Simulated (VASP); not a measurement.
A run of VASP 6.6.1:

INCAR

```
SYSTEM = Tc
  PREC = Accurate
  ENCUT = 520
  EDIFF = 1E-7
  ISMEAR = 0
  SIGMA = 0.05
  LREAL = .FALSE.
  LASPH = .TRUE.
  NELM = 150
  ALGO = Normal
  ISIF = 2
  LWAVE = .FALSE.
  LCHARG = .TRUE.
  MAGMOM = 0 0 0
  LORBIT = 11
  LSORBIT = .TRUE.
  GGA_COMPAT = .FALSE.
  LORBMOM = .TRUE.
  LMAXMIX = 4
  GGA = CA
  LVHAR = .TRUE.
  NBANDS = 24
```

The input KPOINTS:

```
regular mesh
0
G
  20 20 20
  0 0 0
```

Contents of POSCAR:

```
Tc
1.0
   -1.5401792770      1.5401792770      1.5401792770
    1.5401792770     -1.5401792770      1.5401792770
    1.5401792770      1.5401792770     -1.5401792770
Tc
1
Direct
    0.0000000000      0.0000000000      0.0000000000
```

Potentials or basis: VASP PAW LDA potentials, release 64 (Tc_pv).

Launch:

```bash
$ cat potpaw_LDA.64/Tc_pv/POTCAR > POTCAR
$ mpirun -np 1 vasp_ncl > vasp.out
```

Hardware: 1 thread of Intel(R) Xeon(R) Platinum 8488C (Sapphire Rapids), with other jobs on the host.

Problem. Estimate the wall time of this run.

Solution. It took 2.2 min on 1 thread of Intel(R) Xeon(R) Platinum 8488C (Sapphire Rapids), with other jobs on the host, peak memory 0.24 GiB. Counts: scf iterations 12, k points 256.
